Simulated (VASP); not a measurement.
# Cs4ErTe (Cmmm) in VASP: notebook, part 2 of 2

VASP 6.6.1.

### Step 3. Relaxation of cell and atoms, PBE

This run uses another cell than the first one, of 45.15 Å³/atom.

File INCAR:

```
SYSTEM = Cs4ErTe
  ALGO = Normal
  EDIFF = 1E-7
  EDIFFG = -0.08
  ENCUT = 500
  GGA = PE
  GGA_COMPAT = .FALSE.
  IBRION = 2
  ISIF = 3
  ISMEAR = 0
  LASPH = .TRUE.
  LCHARG = .FALSE.
  LMAXMIX = 6
  LREAL = .FALSE.
  LWAVE = .FALSE.
  NELM = 200
  NELMIN = 4
  NSW = 36
  PREC = Accurate
  SIGMA = 0.2
```

File KPOINTS:

```
k-points
0
G
  3 3 3
  0 0 0
```

File POSCAR:

```
Cs4ErTe
1.0
    3.6921361500     -6.2040169200      0.0000000000
    3.6921361500      6.2040169200      0.0000000000
    0.0000000000      0.0000000000      5.9130426600
Cs Er Te
4 1 1
Direct
    0.1682284000      0.8317716000      0.0000000000
    0.8317716000      0.1682284000      0.0000000000
    0.0000000000      0.5000000000      0.5000000000
    0.5000000000      0.0000000000      0.5000000000
    0.5000000000      0.5000000000      0.0000000000
    0.0000000000      0.0000000000      0.5000000000
```

Potentials or basis: VASP PAW PBE potentials, release 64 (Cs_sv, Er_3, Te), 4f in core.

Launch:

```bash
$ cat potpaw_PBE.64/Cs_sv/POTCAR potpaw_PBE.64/Er_3/POTCAR potpaw_PBE.64/Te/POTCAR > POTCAR
$ mpirun -np 1 vasp_std > vasp.out
```

OUTCAR:

```text
SYSTEM = Cs4ErTe
   EDIFF = 1E-7
   EDIFFG = -0.08
   ENCUT = 500
   GGA = PE
   IBRION = 2
   ISIF = 3
   ISMEAR = 0
   LASPH = .TRUE.
   LREAL = .FALSE.
   NELM = 200
   NELMIN = 4
   NSW = 36
   PREC = Accurate

 ion  position               nearest neighbor table
   1  0.168  0.832  0.000-
   2  0.832  0.168  0.000-
   3  0.000  0.500  0.500-
   4  0.500  0.000  0.500-
   5  0.500  0.500  0.000-
   6  0.000  0.000  0.500-

  LATTYP: Found a base centered orthorhombic cell.
 ALAT       =     7.3842723000
 B/A-ratio  =     1.6803326497
 C/A-ratio  =     0.8007617298

  Lattice vectors:

 A1 = (   3.6921361500,  -6.2040169200,   0.0000000000)
 A2 = (   3.6921361500,   6.2040169200,   0.0000000000)
 A3 = (   0.0000000000,   0.0000000000,   5.9130426600)

Analysis of symmetry for initial positions (statically):
=====================================================================
 Subroutine PRICEL returns:
 Original cell was already a primitive cell.

[... 160 lines left out ...]
  free energy    TOTEN  =        -9.08646964 eV

  energy without entropy =       -8.93408150  energy(sigma->0) =       -9.01027557

------------------------ aborting loop because EDIFF is reached ----------------------------------------

  FORCE on cell =-STRESS in cart. coord.  units (eV):
  Direction    XX          YY          ZZ          XY          YZ          ZX
  --------------------------------------------------------------------------------------
  -------------------------------------------------------------------------------------
  Total        6.3619010      3.7181151      7.2413525      0.0000000      0.0000000      0.0000000
  in kB       37.6275375     21.9908354     42.8290640      0.0000000      0.0000000      0.0000000
  external PRESSURE =      34.1491456 kB  Pullay stress =       0.0000000 kB
[... 101 lines left out ...]
  FREE ENERGIE OF THE ION-ELECTRON SYSTEM (eV)
  ---------------------------------------------------
  free  energy   TOTEN  =       -10.1104087017 eV

  energy  without entropy=       -9.9272489967  energy(sigma->0) =      -10.01882885

[... ionic steps 4 to 7 ...]

--------------------------------------- Ionic step        8  -------------------------------------------

 number of electron      51.0000001 magnetization

------------------------ aborting loop because EDIFF is reached ----------------------------------------
[... 75 lines left out ...]
--------------------------------------- Ionic step       10  -------------------------------------------

 number of electron      51.0000003 magnetization

 Free energy of the ion-electron system (eV)
  ---------------------------------------------------
  ext. energy  EPLUGINS =         0.00000000
  ---------------------------------------------------
  free energy    TOTEN  =       -10.49616900 eV

  energy without entropy =      -10.27087916  energy(sigma->0) =      -10.38352408

 E-fermi :   1.5420     XC(G=0):  -6.7648

 val. band max:        1.4937566164   @ k =   0.0000   0.0000   0.0000
 cond. band min:       1.5464989387   @ k =   0.3333   0.0000   0.3333
 fundamental gap:      0.0527423223
 Fermi energy:         1.5420428382

 k-point     1 :       0.0000    0.0000    0.0000
  band No.  band energies     occupation
      1     -25.6941      2.00000
      2     -25.6415      2.00000
      3     -25.5231      2.00000
      4     -21.8300      2.00000
      5     -21.7078      2.00000
      6     -21.6961      2.00000
[... 286 lines left out ...]
  FREE ENERGIE OF THE ION-ELECTRON SYSTEM (eV)
  ---------------------------------------------------
  free  energy   TOTEN  =       -10.4961690002 eV

  energy  without entropy=      -10.2708791603  energy(sigma->0) =      -10.38352408

 reached required accuracy - stopping structural energy minimisation
```

CONTCAR:

```text
Cs4ErTe
   1.00000000000000
     4.8069604286537979   -6.1636773960810647    0.0000000000000000
     4.8069604286537979    6.1636773960810647    0.0000000000000000
     0.0000000000000000    0.0000000000000000    6.8235437657900615
  Cs              Er              Te
     4     1     1
Direct
     0.1492914963896206    0.8507085036103793    0.0000000000000000
     0.8507085036103793    0.1492914963896206    0.0000000000000000
     0.0000000000000000    0.5000000000000000    0.5000000000000000
     0.5000000000000000    1.0000000000000000    0.5000000000000000
     0.5000000000000000    0.5000000000000000    1.0000000000000000
     0.0000000000000000    0.0000000000000000    0.5000000000000000

  0.00000000E+00  0.00000000E+00  0.00000000E+00
  0.00000000E+00  0.00000000E+00  0.00000000E+00
  0.00000000E+00  0.00000000E+00  0.00000000E+00
  0.00000000E+00  0.00000000E+00  0.00000000E+00
  0.00000000E+00  0.00000000E+00  0.00000000E+00
  0.00000000E+00  0.00000000E+00  0.00000000E+00
```

It took 7.9 min on 1 thread of Intel Xeon 6975P-C (Granite Rapids), shared host; peak memory 0.42 GiB.

Results:

| Property | Result |
| --- | --- |
| Free energy | -10.4962 eV |
| Relaxed volume | 67.39 Å³/atom |
| Relaxed cell | a = 7.817 Å, b = 7.817 Å, c = 6.824 Å, α = 90.00°, β = 90.00°, γ = 104.10° |
| Space group after relaxing (to 0.1 Å) | Cmmm (No. 65) |
| Energy gained by relaxing | 234.9 meV/atom |
| Ionic steps | 10 |
| Pressure after relaxing | 0.0 GPa |
| Largest force after relaxing | 0.062 eV/Å |
| Band gap on the k mesh | zero (an odd number of electrons rules out a gap without spin polarisation) |

Forces in eV/Å, atoms in the order of the input:
```
Cs   0.000 -0.062  0.000
Cs   0.000  0.062  0.000
Cs   0.000  0.000  0.000
Cs   0.000  0.000  0.000
Er   0.000  0.000  0.000
Te   0.000  0.000  0.000
```

Stress tensor (GPa, compression positive):
```
 0.07  0.00  0.00
 0.00  0.03  0.00
 0.00  0.00 -0.07
```

The path:
```csv
step,energy change (eV),largest force (eV/Å),pressure (GPa),volume (Å³)
1,0.0000,0.6108,3.41,270.89
2,-0.6645,0.5875,1.47,310.33
3,-1.0239,0.5268,0.19,363.40
4,-1.0711,0.4879,-0.19,390.27
5,-1.0730,0.4768,-0.28,397.65
6,-1.2377,0.3580,-0.21,400.31
7,-1.3524,0.1237,-0.02,402.80
8,-1.3532,0.0880,0.01,402.95
9,-1.3751,0.0562,-0.01,403.51
10,-1.4097,0.0621,0.01,404.34
```

Final structure:
```xyz
6
Lattice="4.8070 -6.1637 0.0000 4.8070 6.1637 0.0000 0.0000 0.0000 6.8235" Properties=species:S:1:pos:R:3 pbc="T T T"
Cs    4.8070    4.3233    0.0000
Cs    4.8070   -4.3233    0.0000
Cs    2.4035    3.0818    3.4118
Cs    7.2104    3.0818    3.4118
Er    4.8070    0.0000    6.8235
Te    0.0000    0.0000    3.4118
```

Caveat: the volume moved by over 15 % at a fixed basis, so the end points are rough; spin-orbit coupling is left out, which moves the levels of the heavy elements; the 4f electrons are frozen in the core, so they carry no moment and show no levels; the relaxation stopped at a loose force limit of 0.08 eV/Å, so its end isn't a converged minimum. Spin polarisation is off, so any magnetic state and its effect on volume and gap are missing.

The gap in the log of VASP goes by the Fermi energy; the results here count the filled bands.